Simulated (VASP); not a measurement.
A run of VASP 6.6.1 is set up as follows.

The input INCAR:

```
SYSTEM = HfB2
ALGO     = Normal         ! electronic algorithm
EDIFF    = 1E-7           ! SCF threshold, eV
EDIFFG   = -0.01          ! ionic threshold
ENCUT    = 500            ! plane-wave cutoff, eV
GGA      = PE             ! functional
GGA_COMPAT= .False.      
IBRION   = 2              ! ionic algorithm
ISIF     = 3              ! what is computed and relaxed
ISMEAR   = 0              ! smearing method
LASPH    = .True.         ! aspherical terms in the spheres
LCHARG   = .False.        ! write CHGCAR
LREAL    = .False.        ! projectors in reciprocal space
LWAVE    = .False.        ! write WAVECAR
NELM     = 120            ! most SCF steps
NELMIN   = 4            
NSW      = 100            ! ionic steps
PREC     = Accurate       ! precision mode
SIGMA    = 0.1            ! smearing width, eV
```

Contents of KPOINTS:

```
k-points
0
Gamma
  18 18 18
  0 0 0
```

File POSCAR:

```
HfB2
1.0
    1.5658622114      0.9040509692      4.1476659127
   -1.5658622114      0.9040509692      4.1476659127
    0.0000000000     -1.8081019385      4.1476659127
Hf B
1 2
Direct
    0.0000000000      0.0000000000      0.0000000000
    0.8110118062      0.8110118062      0.8110118062
    0.1889881938      0.1889881938      0.1889881938
```

Potentials or basis: VASP PAW PBE potentials, release 64 (Hf_pv, B).

The run is started by

```bash
$ cat potpaw_PBE.64/Hf_pv/POTCAR potpaw_PBE.64/B/POTCAR > POTCAR
$ mpirun -np 1 vasp_std > vasp.out
```

Problem. What does it give for the band gap on the k mesh?

Solution. Zero (bands 8 and 9 overlap by 2.01 eV).

Problem. Predict the relaxed cell.

Solution. a = 4.526 Å, b = 4.526 Å, c = 4.526 Å, α = 40.46°, β = 40.46°, γ = 40.46°.

Problem. Predict the space group after relaxing (to 0.1 Å).

Solution. R-3m (No. 166).

Final structure:
```
Hf B
1.0
     1.56482    0.90345    4.14954
    -1.56482    0.90345    4.14954
     0.00000   -1.80690    4.14954
Hf B
1 2
Cartesian
  0.0000 0.0000 0.0000
  0.0000 0.0000 10.0955
  0.0000 0.0000 2.3531
```

Caveat: spin-orbit coupling is left out, which moves the levels of the heavy elements.

Cost: the PBE cell relaxation behind this (3 atoms in its input) took 17 min on one MPI rank of virtual AMD Turin. The host was shared, so the time is rough.
